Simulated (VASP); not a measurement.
# CuO (C2/c) in VASP: notebook, part 3 of 3

VASP 6.6.1. Earlier steps stand in the parts before.

## (6) Relaxation of cell and atoms, PBEsol+U

Contents of INCAR:

```
PREC = Accurate
ENCUT = 600
EDIFF = 1E-6
ISMEAR = -1
SIGMA = 0.05
LREAL = F
LASPH = T
NELM = 150
ALGO = Normal
ISIF = 3
LWAVE = F
LCHARG = F
LMAXMIX = 4
LDAU = T
LDAUTYPE = 2
LDAUL = 2 -1
LDAUU = 5.3 0
LDAUJ = 0 0
LDAUPRINT = 1
GGA = PS
IBRION = 2
NSW = 60
EDIFFG = -0.01
```

Contents of KPOINTS:

```
Automatic mesh
0
Gamma
  10 10 5
```

Contents of POSCAR:

```
CuO
1.0
    2.3418500000     -1.7113000000      0.0000000000
    2.3418500000      1.7113000000      0.0000000000
   -0.8500274268      0.0000000000      5.0578693947
Cu O
2 2
Direct
    0.5000000000      0.0000000000      0.5000000000
    0.0000000000      0.5000000000      0.0000000000
    0.4184000000      0.5816000000      0.7500000000
    0.5816000000      0.4184000000      0.2500000000
```

Potentials or basis: VASP PAW PBE potentials, release 64 (Cu, O).

Started as:

```bash
> cat potpaw_PBE.64/Cu/POTCAR potpaw_PBE.64/O/POTCAR > POTCAR
> mpirun -np 1 vasp_std > vasp.out
```

OUTCAR:

```text
PREC = Accurate
   ENCUT = 600
   EDIFF = 1E-6
   ISMEAR = -1
   LREAL = F
   LASPH = T
   NELM = 150
   ISIF = 3
   GGA = PS
   IBRION = 2
   NSW = 60
   EDIFFG = -0.01

 ion  position               nearest neighbor table
   1  0.500  0.000  0.500-   3 1.95   4 1.95   4 1.96   3 1.96
   2  0.000  0.500  0.000-   4 1.95   3 1.95   4 1.96   3 1.96
   3  0.418  0.582  0.750-   2 1.95   1 1.95   2 1.96   1 1.96
   4  0.582  0.418  0.250-   1 1.95   2 1.95   2 1.96   1 1.96

  LATTYP: Found a base centered monoclinic cell.
 ALAT       =     4.6837000000
 B/A-ratio  =     0.7307470589
 C/A-ratio  =     1.0950317057
 COS(beta)  =    -0.1657361228

  Lattice vectors:

 A1 = (   2.3418500000,  -1.7113000000,   0.0000000000)
 A2 = (   2.3418500000,   1.7113000000,   0.0000000000)
 A3 = (  -0.8500274268,   0.0000000000,   5.0578693947)

Analysis of symmetry for initial positions (statically):
=====================================================================
 Subroutine PRICEL returns:
 Original cell was already a primitive cell.

 Routine SETGRP: Setting up the symmetry group for a
 base centered monoclinic supercell.
[... 429 lines left out ...]
  o =  0.9655  v =  0.0000  0.0000  0.0000  0.0000  0.0000  0.0048  0.1540  0.0452  0.2446  0.9562      0.0000  0.0000  0.0000  0.0000  0.0000  0.0000  0.0000  0.0000  0.0000  0.0000
  o =  0.9785  v =  0.0000  0.0000  0.0000  0.0000  0.0000 -0.4510 -0.0076 -0.8841  0.1215  0.0143      0.0000  0.0000  0.0000  0.0000  0.0000  0.0000  0.0000  0.0000  0.0000  0.0000
  o =  0.9785  v = -0.4510 -0.0076 -0.8841  0.1215  0.0143  0.0000  0.0000  0.0000  0.0000  0.0000      0.0000  0.0000  0.0000  0.0000  0.0000  0.0000  0.0000  0.0000  0.0000  0.0000

--------------------------------------- Ionic step       36  -------------------------------------------

 number of electron      33.9999968 magnetization

 Free energy of the ion-electron system (eV)
  ---------------------------------------------------
  ext. energy  EPLUGINS =         0.00000000
  ---------------------------------------------------
  free energy    TOTEN  =       -17.94577859 eV

  energy without entropy =      -17.92619855  energy(sigma->0) =      -17.93598857

 E-fermi :   4.9857     XC(G=0): -11.8830

 val. band max:        4.9826631808   @ k =   0.1000   0.1000   0.4000
 cond. band min:       4.9950134905   @ k =   0.5000   0.5000   0.4000
 fundamental gap:      0.0123503096
 Fermi energy:         4.9856758686

 k-point     1 :       0.0000    0.0000    0.0000
  band No.  band energies     occupation
      1     -14.9084      2.00000
      2     -13.4194      2.00000
      3      -3.6725      2.00000
      4      -1.0535      2.00000
      5      -0.9051      2.00000
      6       0.1654      2.00000
[... 565 lines left out ...]
     20      11.1055      0.00000
     21      14.8967      0.00000

 [... further k-points ...]

------------------------ aborting loop because EDIFF is reached ----------------------------------------

  FORCE on cell =-STRESS in cart. coord.  units (eV):
  Direction    XX          YY          ZZ          XY          YZ          ZX
  --------------------------------------------------------------------------------------
  -------------------------------------------------------------------------------------
  Total        0.0286860      0.0329239      0.0012233      0.0000000      0.0000000      0.0124911
  in kB        1.1050306      1.2682826      0.0471239      0.0000000      0.0000000      0.4811789
  external PRESSURE =       0.8068124 kB  Pullay stress =       0.0000000 kB
[... 19 lines left out ...]
  FREE ENERGIE OF THE ION-ELECTRON SYSTEM (eV)
  ---------------------------------------------------
  free  energy   TOTEN  =       -17.9457785891 eV

  energy  without entropy=      -17.9261985523  energy(sigma->0) =      -17.93598857

 reached required accuracy - stopping structural energy minimisation
```

Wall time 41 min (1 thread of Intel Xeon 6975P-C (Granite Rapids), shared host); peak memory 0.28 GiB.

What came out:

* Free energy: -17.9458 eV
* Relaxed volume: 10.40 Å³/atom
* Relaxed cell: a = 2.866 Å, b = 2.866 Å, c = 5.079 Å, α = 91.23°, β = 91.23°, γ = 85.86°
* Space group after relaxing (to 0.1 Å): C2/c (No. 15)
* Energy gained by relaxing: 18.9 meV/atom
* Ionic steps: 36
* Pressure after relaxing: 0.1 GPa
* Band gap on the k mesh: zero (bands 17 and 18 overlap by 1.03 eV)

Step by step:
| step | energy change (eV) | largest force (eV/Å) | pressure (GPa) | volume (Å³) |
| --- | --- | --- | --- | --- |
| 1 | 0.0000 | 0.2866 | -6.37 | 40.54 |
| 2 | -0.0243 | 0.0247 | 4.78 | 38.22 |
| 3 | -0.0365 | 0.1263 | 0.32 | 39.04 |
| 4 | -0.0387 | 0.0865 | 0.31 | 39.10 |
| 5 | -0.0403 | 0.0286 | 0.25 | 39.18 |
| 6 | -0.0405 | 0.0007 | 0.33 | 39.22 |
| 7 | -0.0422 | 0.0074 | -0.03 | 39.35 |
| 8 | -0.0463 | 0.0200 | -0.79 | 39.75 |
| 9 | -0.0501 | 0.0376 | -2.16 | 40.52 |
| 10 | -0.0512 | 0.0355 | -1.98 | 40.53 |
| 11 | -0.0540 | 0.0308 | -1.63 | 40.55 |
| 12 | -0.0584 | 0.0207 | -0.87 | 40.59 |
| 13 | -0.0627 | 0.0000 | 0.75 | 40.63 |
| 14 | -0.0628 | 0.0024 | 1.09 | 40.64 |
| 15 | -0.0654 | 0.0072 | 0.67 | 40.84 |
| 16 | -0.0687 | 0.0210 | 0.04 | 41.19 |
| 17 | -0.0705 | 0.0302 | -1.39 | 41.83 |
| 18 | -0.0706 | 0.0266 | -0.68 | 41.56 |
| 19 | -0.0707 | 0.0277 | -0.75 | 41.61 |
| 20 | -0.0722 | 0.0195 | -0.52 | 41.55 |
| 21 | -0.0730 | 0.0122 | -0.16 | 41.50 |
| 22 | -0.0731 | 0.0028 | 0.42 | 41.38 |
| 23 | -0.0733 | 0.0024 | 0.26 | 41.43 |
| 24 | -0.0733 | 0.0019 | 0.20 | 41.42 |
| 25 | -0.0733 | 0.0025 | 0.20 | 41.42 |
| 26 | -0.0735 | 0.0144 | -0.15 | 41.49 |
| 27 | -0.0735 | 0.0093 | -0.15 | 41.49 |
| 28 | -0.0736 | 0.0201 | -0.05 | 41.46 |
| 29 | -0.0736 | 0.0269 | 0.08 | 41.43 |
| 30 | -0.0738 | 0.0207 | 0.20 | 41.44 |
| 31 | -0.0742 | 0.0081 | 0.09 | 41.46 |
| 32 | -0.0747 | 0.0193 | 0.03 | 41.50 |
| 33 | -0.0748 | 0.0296 | 0.01 | 41.52 |
| 34 | -0.0749 | 0.0271 | 0.09 | 41.53 |
| 35 | -0.0753 | 0.0179 | 0.09 | 41.55 |
| 36 | -0.0756 | 0.0005 | 0.08 | 41.59 |

Final structure:
```
CELL_PARAMETERS angstrom
2.09440 -1.95209 0.13043
2.09440 1.95209 0.13043
-0.46413 0.00000 5.05757
ATOMIC_POSITIONS crystal
Cu 0.50000 0.00000 0.50000
Cu 0.00000 0.50000 0.00000
O 0.49045 0.50955 0.75000
O 0.50955 0.49045 0.25000
```

Eigenvalues of the final occupation matrices:
```
    site  spin  trace               eigenvalues
site 1 d     1   4.66  0.81 0.94 0.97 0.97 0.98
site 1 d     2   4.66  0.81 0.94 0.97 0.97 0.98
site 2 d     1   4.66  0.81 0.94 0.97 0.97 0.98
site 2 d     2   4.66  0.81 0.94 0.97 0.97 0.98
```

Caveat: the PAW data sets were made with another functional, which shifts forces and pressure a little; U without spin polarisation on a metal has little footing.

## (7) Summary

| task | level | potentials or basis | U | cell | cutoff (eV) | gap on the mesh (eV) | pressure (GPa) | relaxed volume (Å³/atom) | largest force (eV/Å) |
| --- | --- | --- | --- | --- | --- | --- | --- | --- | --- |
| single point | PBEsol+D4 | VASP PAW PBE potentials, release 64 (Cu_sv_GW, O) | - | a = 2.900, b = 2.900, c = 5.129 Å, angles 97.7, 97.7, 72.3°, 4 atoms | 820 | none | -6.0 | - | 0.35 |
| relaxation of cell and atoms | LDA | VASP PAW LDA potentials, release 64 (Cu_sv_GW, O) | - | relaxed from a = 2.900, b = 2.900, c = 5.129 Å, angles 97.7, 97.7, 72.3°, 4 atoms | 820 | none | 0.0 | 10.15 | - |
| single point | PBEsol+U | VASP PAW PBE potentials, release 64 (Cu_sv_GW, O) | Cu d U = 8.0 eV | a = 2.900, b = 2.900, c = 5.129 Å, angles 97.7, 97.7, 72.3°, 4 atoms | 820 | none | -5.0 | - | 0.21 |
| single point | BLYP | VASP PAW PBE potentials, release 64 (Cu_sv_GW, O) | - | a = 2.939, b = 2.939, c = 5.196 Å, angles 97.7, 97.7, 72.3°, 4 atoms | 820 | none | 4.6 | - | 0.32 |
| relaxation of cell and atoms | PBEsol+U | VASP PAW PBE potentials, release 64 (Cu, O) | Cu d U = 5.3 eV | relaxed from a = 2.900, b = 2.900, c = 5.129 Å, angles 97.7, 97.7, 72.3°, 4 atoms | 600 | none | 0.1 | 10.40 | - |

Alike in all rows: no spin polarisation; k mesh 10 × 10 × 5; smearing fermi-dirac 0.05 eV.

Caveats: the PAW data sets were made with another functional, which shifts forces and pressure a little (at least some runs); semilocal functionals often make such compounds metallic where correlation or magnetic order opens a gap, which also shifts bond lengths (at least some runs); the cell stands under tension (at least some runs); U without spin polarisation on a metal has little footing (at least some runs); the cell stands under pressure (at least some runs).

Absolute energies hang on the potentials; compare differences alone.

The gap in the log of VASP goes by the Fermi energy; the results here count the filled bands.